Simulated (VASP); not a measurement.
Here is a VASP 6.6.1 calculation.

The input INCAR:

```
SYSTEM = Ga4Sb3As
PREC     = Accurate       ! precision mode
ENCUT    = 520            ! plane-wave cutoff, eV
EDIFF    = 1E-7           ! SCF threshold, eV
ISMEAR   = 0              ! smearing method
SIGMA    = 0.1            ! smearing width, eV
LREAL    = .FALSE.        ! projectors in reciprocal space
LASPH    = .TRUE.         ! aspherical terms in the spheres
NELM     = 60             ! most SCF steps
ALGO     = Normal         ! electronic algorithm
ISIF     = 2              ! what is computed and relaxed
LWAVE    = .FALSE.        ! write WAVECAR
LCHARG   = .FALSE.        ! write CHGCAR
GGA      = PE             ! functional
NBANDS   = 46             ! bands
```

The input KPOINTS:

```
Automatic mesh
0
G
  4 2 4
  0 0 0
```

The input POSCAR:

```
Ga4Sb3As
1.0
    4.3587139337      0.0000000000      0.0000000000
    0.0000000000      8.7022140606      0.0000000000
    0.0000000000      0.0000000000      6.0119878329
Ga Sb As
4 3 1
Direct
    0.0000000000      0.7638415443      0.0089104343
    0.5000000000      0.5000000000      0.5078380827
    0.0000000000      0.2361584557      0.0089104343
    0.5000000000      0.0000000000      0.4754091545
    0.5000000000      0.7568241654      0.7497941913
    0.0000000000      0.5000000000      0.2494303618
    0.5000000000      0.2431758346      0.7497941913
    0.0000000000      0.0000000000      0.2499131498
```

Potentials or basis: VASP PAW PBE potentials, release 64 (Ga_d, Sb, As).

Run with:

```bash
$ cat potpaw_PBE.64/Ga_d/POTCAR potpaw_PBE.64/Sb/POTCAR potpaw_PBE.64/As/POTCAR > POTCAR
$ mpirun -np 1 vasp_std > vasp.out
```

(1) What does it give for the pressure?

(2) What does it give for the band gap on the k mesh?

Results:

(1) 0.1 GPa.

(2) 0.02 eV.

Caveat: semilocal functionals underestimate gaps, and a narrow one can read as zero; spin-orbit coupling is left out, which moves the levels of the heavy elements.

Run time: the PBE single point behind this (8 atoms in its input) took 7.6 min of wall time on one MPI rank of Intel Xeon 8259CL. The host was shared with other jobs.
